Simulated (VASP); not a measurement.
# InP in VASP: a series of runs

The runs below take InP through single point, with PBE.

Program: VASP 6.6.1. These are calculated values, not measurements. Logs are shortened: lines on timing, memory, paths and dates and some standing lists are left out, and cuts for length are marked.

**1. The cell of the first run**

The cell holds a slab with vacuum, 2 atoms: a = 4.162 Å, b = 4.162 Å, c = 28.000 Å, α = 90.00°, β = 90.00°, γ = 120.00°.

**2. Single point, PBE**

File INCAR:

```
PREC = Accurate
ENCUT = 400
EDIFF = 1E-6
ISMEAR = 0
SIGMA = 0.02
LREAL = False
LASPH = True
NELM = 120
ALGO = Normal
ISIF = 2
LWAVE = False
LCHARG = False
LDIPOL = True
IDIPOL = 3
DIPOL = 0.5 0.5 0.500
GGA = PE
NBANDS = 16
GGA_COMPAT = False
NELMDL = -8
```

File KPOINTS:

```
regular mesh
0
Gamma
  9 9 1
```

File POSCAR:

```
InP
1.0
    4.1620000000      0.0000000000      0.0000000000
   -2.0810000000      3.6043977306      0.0000000000
    0.0000000000      0.0000000000     28.0000000000
In P
1 1
Direct
    0.3333333333      0.6666666667      0.5025535714
    0.6666666667      0.3333333333      0.4974464286
```

Potentials or basis: VASP PAW PBE potentials, release 64 (In_d, P).

Started as:

```console
> cat potpaw_PBE.64/In_d/POTCAR potpaw_PBE.64/P/POTCAR > POTCAR
> mpirun -np 1 vasp_std > vasp.out
```

OUTCAR:

```text
PREC = Accurate
   ENCUT = 400
   EDIFF = 1E-6
   ISMEAR = 0
   LREAL = False
   LASPH = True
   NELM = 120
   ISIF = 2
   GGA = PE
   NELMDL = -8

 ion  position               nearest neighbor table
   1  0.333  0.667  0.503-   2 2.41   2 2.41   2 2.41
   2  0.667  0.333  0.497-   1 2.41   1 2.41   1 2.41

  LATTYP: Found a hexagonal cell.
 ALAT       =     4.1620000000
 C/A-ratio  =     6.7275348390

  Lattice vectors:

 A1 = (   4.1620000000,   0.0000000000,   0.0000000000)
 A2 = (  -2.0810000000,   3.6043977306,   0.0000000000)
 A3 = (   0.0000000000,   0.0000000000,  28.0000000000)

Analysis of symmetry for initial positions (statically):
=====================================================================
 Subroutine PRICEL returns:
 Original cell was already a primitive cell.

 Routine SETGRP: Setting up the symmetry group for a
 hexagonal supercell.

 Subroutine GETGRP returns: Found  6 space group operations
 (whereof  6 operations were pure point group operations)
 out of a pool of 24 trial point group operations.

The static configuration has the point symmetry C_3v.

Analysis of symmetry for dynamics (positions and initial velocities):
=====================================================================
 Subroutine PRICEL returns:
 Original cell was already a primitive cell.

 Routine SETGRP: Setting up the symmetry group for a
 hexagonal supercell.

 Subroutine GETGRP returns: Found  6 space group operations
 (whereof  6 operations were pure point group operations)
 out of a pool of 24 trial point group operations.

The dynamic configuration has the point symmetry C_3v.

 Subroutine INISYM returns: Found  6 space group operations
 (whereof  6 operations are pure point group operations),
 and found     1 'primitive' translations

----------------------------------------------------------------------------------------

                                     Primitive cell

  volume of cell :     420.0421

  direct lattice vectors                    reciprocal lattice vectors
     4.162000000  0.000000000  0.000000000     0.240269101  0.138719430  0.000000000
    -2.081000000  3.604397731  0.000000000     0.000000000  0.277438861  0.000000000
     0.000000000  0.000000000 28.000000000     0.000000000  0.000000000  0.035714286

  length of vectors
     4.162000000  4.162000000 28.000000000     0.277438861  0.277438861  0.035714286

  position of ions in fractional coordinates (direct lattice)
     0.333333333  0.666666667  0.502553571
     0.666666667  0.333333333  0.497446429

  ion indices of the primitive-cell ions
   primitive index   ion index
                 1           1
                 2           2

----------------------------------------------------------------------------------------

 KPOINTS: regular mesh

Automatic generation of k-mesh.
 Grid dimensions read from file:
 generate k-points for:    9    9    1

 Generating k-lattice:

  Cartesian coordinates                     Fractional coordinates (reciprocal lattice)
     0.026696567  0.015413270  0.000000000     0.111111111  0.000000000  0.000000000
     0.000000000  0.030826540  0.000000000     0.000000000  0.111111111  0.000000000
     0.000000000  0.000000000  0.035714286     0.000000000  0.000000000  1.000000000

  Length of vectors
     0.030826540  0.030826540  0.035714286

  Shift w.r.t. Gamma in fractional coordinates (k-lattice)
     0.000000000  0.000000000  0.000000000

 Subroutine IBZKPT returns following result:
 ===========================================

 Found     12 irreducible k-points:

 Following reciprocal coordinates:
            Coordinates               Weight
  0.000000  0.000000  0.000000      1.000000
  0.111111  0.000000  0.000000      6.000000
  0.222222  0.000000  0.000000      6.000000
  0.333333 -0.000000  0.000000      6.000000
  0.444444  0.000000  0.000000      6.000000
  0.111111  0.111111  0.000000      6.000000
  0.222222  0.111111  0.000000     12.000000
  0.333333  0.111111  0.000000     12.000000
  0.444444  0.111111  0.000000      6.000000
  0.222222  0.222222  0.000000      6.000000
  0.333333  0.222222  0.000000     12.000000
  0.333333  0.333333  0.000000      2.000000
   k-points           NKPTS =     12   k-points in BZ     NKDIM =     12   number of bands    NBANDS=     16
   number of dos      NEDOS =    301   number of ions     NIONS =      2
   total plane-waves  NPLWV = 150528
   dimension x,y,z NGX =    28 NGY =   28 NGZ =  192
   dimension x,y,z NGXF=    56 NGYF=   56 NGZF=  384
   ions per type =               1   1
   NGX,Y,Z   is equivalent  to a cutoff of  11.18, 11.18, 11.40 a.u.
   NGXF,Y,Z  is equivalent  to a cutoff of  22.37, 22.37, 22.80 a.u.
 SYSTEM =  unknown system
   PREC   = accura    normal or accurate (medium, high low for compatibility)
   ISTART =      0    job   : 0-new  1-cont  2-samecut
   ICHARG =      2    charge: 1-file 2-atom 10-const
   ISPIN  =      1    spin polarized calculation?
   LNONCOLLINEAR =      F non collinear calculations
   LSORBIT =      F    spin-orbit coupling
   LASPH  =      T    aspherical Exc in radial PAW
   ENCUT  =  400.0 eV  29.40 Ry    5.42 a.u.   6.79  6.79 45.66*2*pi/ulx,y,z
   NELM   =    120;   NELMIN=  2; NELMDL= -8     # of ELM steps
   EDIFF  = 0.1E-05   stopping-criterion for ELM
   LREAL  =      F    real-space projection
   EDIFFG = 0.1E-04   stopping-criterion for IOM
   NSW    =      0    number of steps for IOM
   IBRION =     -1    ionic relax: 0-MD 1-quasi-New 2-CG
   NFREE  =      0    steps in history (QN), initial steepest desc. (CG)
   ISIF   =      2    stress and relaxation
   ISYM   =      2    0-nonsym 1-usesym 2-fastsym
   POTIM  = 0.5000    time-step for ionic-motion
   TEBEG  =    0.0;   TEEND  =   0.0 temperature during run
   PSTRESS=    0.0 pullay stress
   NELECT =      18.0000    total number of electrons
   NUPDOWN=      -1.0000    fix difference up-down
   EMIN   =  10.00;   EMAX   =-10.00  energy-range for DOS
   EFERMI =   0.00;   METHOD = LEGACY
   ISMEAR =     0;   SIGMA  =   0.02  broadening in eV -4-tet -1-fermi 0-gaus
   EFERMI_NEDOS =   21; number of points for ismear=-14 and -15
   IALGO  =     38    algorithm
   IMIX   =      4    mixing-type and parameters
     AMIX     =   0.40;   BMIX     =  1.00
     AMIX_MAG =   1.60;   BMIX_MAG =  1.00
  volume/ion in A,a.u.               =     210.02      1417.29
  Fermi-wavevector in a.u.,A,eV,Ry     =   0.572886  1.082597  4.465407  0.328198
  Thomas-Fermi vector in A             =   1.613942
   LORBIT       =      0    0 simple, 1 ext, 2 COOP (PROOUT), +10 PAW based schemes
   GGA     = PE    functional components
   LHFCALC =     F    Hartree Fock is set to
   AEXX    =    0.0000 exact exchange contribution
   IVDW    =     0    specifies the selected vdW correction
   LEPSILON=     F    determine dielectric tensor
   LRPA    =     F    only Hartree local field effects (RPA)
 non-spin polarized calculation
 Gauss-broadening in eV      SIGMA  =   0.02
  energy-cutoff  :      400.00
  volume of cell :      420.04
 maximum number of plane-waves:      7664
 NGX is ok and might be reduce to    28
   NGX = 13   NGY = 13   NGZ = 91

 dipolmoment           0.000000      0.000000      0.000001 electrons x Angstroem

 number of electron      17.9999994 magnetization

 dipolmoment           0.000000      0.000000     -0.025972 electrons x Angstroem

 Free energy of the ion-electron system (eV)
  ---------------------------------------------------
  ext. energy  EPLUGINS =         0.00000000
  ---------------------------------------------------
  free energy    TOTEN  =        -7.46579924 eV

  energy without entropy =       -7.46579924  energy(sigma->0) =       -7.46579924

 E-fermi :  -3.7614     XC(G=0):  -1.5503

 val. band max:       -3.8970437630   @ k =   0.3333   0.3333   0.0000
 cond. band min:      -2.9974662737   @ k =   0.0000   0.0000   0.0000
 fundamental gap:      0.8995774894
 Fermi energy:        -3.7613550944

 k-point     1 :       0.0000    0.0000    0.0000
  band No.  band energies     occupation
      1     -18.3342      2.00000
      2     -18.1700      2.00000
      3     -18.1700      2.00000
      4     -18.0152      2.00000
      5     -18.0152      2.00000
      6     -14.3260      2.00000
[... 8 lines left out ...]
     15       1.1885      0.00000
     16       1.5833      0.00000

 k-point     2 :       0.1111    0.0000    0.0000
  band No.  band energies     occupation
      1     -18.3281      2.00000
      2     -18.1694      2.00000
      3     -18.1586      2.00000
      4     -18.0192      2.00000
      5     -18.0159      2.00000
      6     -14.2215      2.00000
[... 8 lines left out ...]
     15       1.3461      0.00000
     16       1.6530      0.00000

 k-point     3 :       0.2222    0.0000    0.0000
  band No.  band energies     occupation
      1     -18.3195      2.00000
      2     -18.1615      2.00000
      3     -18.1295      2.00000
      4     -18.0291      2.00000
      5     -18.0174      2.00000
      6     -13.9172      2.00000
[... 8 lines left out ...]
     15       1.8609      0.00000
     16       2.3528      0.00000

 k-point     4 :       0.3333   -0.0000    0.0000
  band No.  band energies     occupation
      1     -18.3209      2.00000
      2     -18.1430      2.00000
      3     -18.0966      2.00000
      4     -18.0403      2.00000
      5     -18.0185      2.00000
      6     -13.4643      2.00000
[... 8 lines left out ...]
     15       2.8793      0.00000
     16       2.9996      0.00000
[... 96 lines left out ...]
 k-point    10 :       0.2222    0.2222    0.0000
  band No.  band energies     occupation
      1     -18.3017      2.00000
      2     -18.1532      2.00000
      3     -18.0859      2.00000
      4     -18.0413      2.00000
      5     -18.0229      2.00000
      6     -13.2171      2.00000
[... 8 lines left out ...]
     15       2.8952      0.00000
     16       3.0987      0.00000

 k-point    11 :       0.3333    0.2222    0.0000
  band No.  band energies     occupation
      1     -18.2938      2.00000
      2     -18.1440      2.00000
      3     -18.0805      2.00000
      4     -18.0442      2.00000
      5     -18.0260      2.00000
      6     -12.8540      2.00000
[... 8 lines left out ...]
     15       3.7699      0.00000
     16       3.9377      0.00000

 k-point    12 :       0.3333    0.3333    0.0000
  band No.  band energies     occupation
      1     -18.2812      2.00000
      2     -18.1469      2.00000
      3     -18.0829      2.00000
      4     -18.0427      2.00000
      5     -18.0300      2.00000
      6     -12.7096      2.00000
[... 8 lines left out ...]
     15       3.9124      0.00000
     16       4.1852      0.00000

------------------------ aborting loop because EDIFF is reached ----------------------------------------

 vacuum level on the upper side and lower side of the slab       (xc-potential included)        -0.161         0.146

  FORCE on cell =-STRESS in cart. coord.  units (eV):
  Direction    XX          YY          ZZ          XY          YZ          ZX
  --------------------------------------------------------------------------------------
  -------------------------------------------------------------------------------------
  Total        1.8968867      1.8968867      0.0031643      0.0000000     -0.0000000      0.0000000
  in kB        7.2353437      7.2353437      0.0120695      0.0000000     -0.0000000      0.0000000
  external PRESSURE =       4.8275856 kB  Pullay stress =       0.0000000 kB

 VOLUME and BASIS-vectors are now :
 -----------------------------------------------------------------------------
  energy-cutoff  :      400.00
  volume of cell :      420.04
      direct lattice vectors                 reciprocal lattice vectors
     4.162000000  0.000000000  0.000000000     0.240269101  0.138719430  0.000000000
    -2.081000000  3.604397731  0.000000000     0.000000000  0.277438861  0.000000000
     0.000000000  0.000000000 28.000000000     0.000000000  0.000000000  0.035714286

 POSITION                                       TOTAL-FORCE (eV/Angst)
 -----------------------------------------------------------------------------------
     -0.00000      2.40293     14.07150        -0.000000     -0.000000      0.145687
      2.08100      1.20147     13.92850         0.000000      0.000000     -0.145687
 -----------------------------------------------------------------------------------
    total drift:                               -0.000000      0.000000     -0.000215

  FREE ENERGIE OF THE ION-ELECTRON SYSTEM (eV)
  ---------------------------------------------------
  free  energy   TOTEN  =        -7.4657992427 eV

  energy  without entropy=       -7.4657992427  energy(sigma->0) =       -7.46579924

 vacuum level on the upper side and lower side of the slab         1.038         1.352
```

Wall time 3.6 min (1 thread of Intel Xeon (Emerald Rapids), shared host); peak memory 0.4 GiB.

What came out:

| Item | Value |
| --- | --- |
| Free energy | -7.4658 eV |
| Largest force | 0.146 eV/Å |
| Band gap on the k mesh | 0.90 eV (least direct gap 1.36 eV) |

Forces on the atoms (eV/Å):
```
In   0.000  0.000  0.146
P    0.000  0.000 -0.146
```

Levels at points of the mesh, in eV from the valence-band top:
```
           k point  band 6  band 7  band 8  band 9  band 10  band 11  band 12  band 13
(0.00, 0.00, 0.00)  -10.43   -1.87   -0.46   -0.46     0.90     4.10     4.75     4.79
```

Caveat: spin-orbit coupling is left out, which moves the levels of the heavy elements.

**3. Single point, PBE**

This run uses another cell than the first one.

File INCAR:

```
  ALGO = Normal
  DIPOL = 0.5 0.5 0.500
  EDIFF = 1E-6
  ENCUT = 400
  GGA = PE
  GGA_COMPAT = F
  IDIPOL = 3
  ISIF = 2
  ISMEAR = 0
  LASPH = T
  LCHARG = F
  LDIPOL = T
  LREAL = F
  LWAVE = F
  NBANDS = 16
  NELM = 120
  NELMDL = -8
  PREC = Accurate
  SIGMA = 0.02
```

File KPOINTS:

```
k-points
0
Gamma
  9 9 1
```

File POSCAR:

```
InP
1.0
    4.2980000000      0.0000000000      0.0000000000
   -2.1490000000      3.7221771855      0.0000000000
    0.0000000000      0.0000000000     28.0000000000
In P
1 1
Direct
    0.3333333333      0.6666666667      0.5153035714
    0.6666666667      0.3333333333      0.4846964286
```

Potentials or basis: VASP PAW PBE potentials, release 64 (In_d, P).

Started as:

```console
> cat potpaw_PBE.64/In_d/POTCAR potpaw_PBE.64/P/POTCAR > POTCAR
> mpirun -np 1 vasp_std > vasp.out
```

It took 1.8 min on 1 thread of Intel Xeon (Emerald Rapids), shared host; peak memory 0.39 GiB.

The run converged. Its results:

```yaml
Free_energy: -7.3333 eV
Largest_force: 1.058 eV/Å
Band_gap_on_the_k_mesh: 1.18 eV
```

Forces on the atoms (eV/Å):
```
In   0.000  0.000 -1.058
P    0.000  0.000  1.058
```

Levels at points of the mesh, in eV from the valence-band top:
| k point | band 5 | band 6 | band 7 | band 8 | band 9 | band 10 | band 11 | band 12 | band 13 | band 14 |
| --- | --- | --- | --- | --- | --- | --- | --- | --- | --- | --- |
| (0.00, 0.00, 0.00) | -13.76 | -9.70 | -2.57 | 0.00 | 0.00 | 1.18 | 2.70 | 4.22 | 4.70 | 4.96 |

Caveat: spin-orbit coupling is left out, which moves the levels of the heavy elements.

**4. Single point, PBE**

This run uses another cell than the first one.

File INCAR:

```
  ALGO = Normal
  DIPOL = 0.5 0.5 0.500
  EDIFF = 1E-6
  ENCUT = 400
  GGA = PE
  GGA_COMPAT = False
  IDIPOL = 3
  ISIF = 2
  ISMEAR = 0
  LASPH = True
  LCHARG = False
  LDIPOL = True
  LREAL = False
  LWAVE = False
  NBANDS = 16
  NELM = 120
  NELMDL = -8
  PREC = Accurate
  SIGMA = 0.02
```

KPOINTS is that of step 3.

File POSCAR:

```
InP
1.0
    3.9590000000      0.0000000000      0.0000000000
   -1.9795000000      3.4285945736      0.0000000000
    0.0000000000      0.0000000000     28.0000000000
In P
1 1
Direct
    0.3333333333      0.6666666667      0.5101964286
    0.6666666667      0.3333333333      0.4898035714
```

Potentials or basis: VASP PAW PBE potentials, release 64 (In_d, P).

Started as:

```console
> cat potpaw_PBE.64/In_d/POTCAR potpaw_PBE.64/P/POTCAR > POTCAR
> mpirun -np 1 vasp_std > vasp.out
```

OUTCAR:

```text
EDIFF = 1E-6
   ENCUT = 400
   GGA = PE
   ISIF = 2
   ISMEAR = 0
   LASPH = True
   LREAL = False
   NELM = 120
   NELMDL = -8
   PREC = Accurate

 ion  position               nearest neighbor table
   1  0.333  0.667  0.510-   2 2.36   2 2.36   2 2.36
   2  0.667  0.333  0.490-   1 2.36   1 2.36   1 2.36

  LATTYP: Found a hexagonal cell.
 ALAT       =     3.9590000000
 C/A-ratio  =     7.0724930538

  Lattice vectors:

[... 407 lines left out ...]
 vacuum level on the upper side and lower side of the slab       (xc-potential included)        -0.629         0.610

  FORCE on cell =-STRESS in cart. coord.  units (eV):
  Direction    XX          YY          ZZ          XY          YZ          ZX
  --------------------------------------------------------------------------------------
  -------------------------------------------------------------------------------------
  Total        5.3176052      5.3176052      0.2602296      0.0000000      0.0000000      0.0000000
  in kB       22.4164588     22.4164588      1.0970023      0.0000000      0.0000000      0.0000000
  external PRESSURE =      15.3099733 kB  Pullay stress =       0.0000000 kB

 VOLUME and BASIS-vectors are now :
 -----------------------------------------------------------------------------
  energy-cutoff  :      400.00
  volume of cell :      380.07
      direct lattice vectors                 reciprocal lattice vectors
     3.959000000  0.000000000  0.000000000     0.252589038  0.145832349  0.000000000
    -1.979500000  3.428594574  0.000000000     0.000000000  0.291664698  0.000000000
     0.000000000  0.000000000 28.000000000     0.000000000  0.000000000  0.035714286

 POSITION                                       TOTAL-FORCE (eV/Angst)
 -----------------------------------------------------------------------------------
     -0.00000      2.28573     14.28550        -0.000000      0.000000      0.483027
      1.97950      1.14286     13.71450         0.000000     -0.000000     -0.483027
 -----------------------------------------------------------------------------------
    total drift:                                0.000000     -0.000000     -0.000704

  FREE ENERGIE OF THE ION-ELECTRON SYSTEM (eV)
  ---------------------------------------------------
  free  energy   TOTEN  =        -7.2364865760 eV

  energy  without entropy=       -7.2364865760  energy(sigma->0) =       -7.23648658

 vacuum level on the upper side and lower side of the slab         0.643         1.909
```

OSZICAR:

```text
N       E                     dE             d eps       ncg     rms          rms(c)
DAV:   1     0.981437405830E+02    0.98144E+02   -0.59236E+03   456   0.626E+02
DAV:   2     0.188621523962E+01   -0.96258E+02   -0.92811E+02   440   0.197E+02
DAV:   3    -0.773884401301E+01   -0.96251E+01   -0.95732E+01   488   0.662E+01
[... 20 lines left out ...]
DAV:  24    -0.723647362540E+01   -0.10009E-04   -0.25098E-07   384   0.162E-03    0.117E-03
DAV:  25    -0.723648288178E+01   -0.92564E-05   -0.30491E-07   360   0.164E-03    0.129E-03
DAV:  26    -0.723648505606E+01   -0.21743E-05   -0.32610E-08   416   0.123E-03    0.497E-04
DAV:  27    -0.723648623426E+01   -0.11782E-05   -0.11594E-08   376   0.385E-04    0.217E-04
DAV:  28    -0.723648657601E+01   -0.34176E-06   -0.33906E-09   432   0.405E-04
   1 F= -.72364866E+01 E0= -.72364866E+01  d E =-.142629E-27
```

stdout:

```text
POSCAR found type information on POSCAR InP
 POSCAR found :  2 types and       2 ions
 scaLAPACK will be used
 LDA part: xc-table for (Slater+PW92), standard interpolation
 POSCAR, INCAR and KPOINTS ok, starting setup
 FFT: planning ... GRIDC
 FFT: planning ... GRID_SOFT
 FFT: planning ... GRID
 WAVECAR not read
 entering main loop
```

Wall time 1.8 min (1 thread of Intel Xeon (Emerald Rapids), shared host); peak memory 0.38 GiB.

Results:

* Free energy: -7.2365 eV
* Largest force: 0.483 eV/Å
* Band gap on the k mesh: 1.90 eV

Forces on the atoms (eV/Å):
```
In   0.000  0.000  0.483
P    0.000  0.000 -0.483
```

Caveat: spin-orbit coupling is left out, which moves the levels of the heavy elements.

[end of part 1 of 2]
